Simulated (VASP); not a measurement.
The system is YP3.

```
CELL_PARAMETERS angstrom
-1.94572 1.94572 4.73137
1.94572 -1.94572 4.73137
1.94572 1.94572 -4.73137
ATOMIC_POSITIONS crystal
Y 0.00000 0.00000 0.00000
P 0.50000 0.50000 0.00000
P 0.25000 0.75000 0.50000
P 0.75000 0.25000 0.50000
```

* Program: VASP 6.6.1
* Task: relaxation of cell and atoms
* Functional: PBE
* Potentials or basis: VASP PAW PBE potentials, release 64 (Y_sv, P)
* Cutoff: 600 eV
* k mesh: 16 × 16 × 16
* Occupations: gaussian, width 0.1 eV
* Spin: no spin polarisation

At the start: pressure -0.3 GPa; volume 17.91 Å³/atom.

Where does the relaxation end?

Over 6 steps the energy falls by 2.5 meV/atom and the volume is 17.96 Å³/atom (+0.2 %); space group I4/mmm (No. 139, to 0.1 Å) before and after.

Step by step:
```tsv
step	energy change (eV)	largest force (eV/Å)	pressure (GPa)	volume (Å³)
1	0.0000	0.0000	-0.29	71.65
2	-0.0069	0.0000	0.37	71.31
3	-0.0080	0.0000	0.79	71.10
4	-0.0099	0.0000	-0.08	71.93
5	-0.0100	0.0000	0.08	71.77
6	-0.0100	0.0000	-0.02	71.82
```

Final structure:
```cif
data_structure
_symmetry_space_group_name_H-M 'P 1'
_symmetry_Int_Tables_number 1
_cell_length_a 5.5402
_cell_length_b 5.5402
_cell_length_c 5.5402
_cell_angle_alpha 139.230
_cell_angle_beta 139.230
_cell_angle_gamma 59.024
_cell_volume 71.82
loop_
_atom_site_label
_atom_site_type_symbol
_atom_site_fract_x
_atom_site_fract_y
_atom_site_fract_z
_atom_site_occupancy
Y1 Y 0.00000 0.00000 0.00000 1
P1 P 0.50000 0.50000 0.00000 1
P2 P 0.25000 0.75000 0.50000 1
P3 P 0.75000 0.25000 0.50000 1
```

The PBE cell relaxation behind this (4 atoms in its input) took 71 min (wall time) on one MPI rank of Intel Xeon 6975P-C (Granite Rapids). Command: `mpirun -np 1 vasp_std > vasp.out`. The host was shared with other jobs.
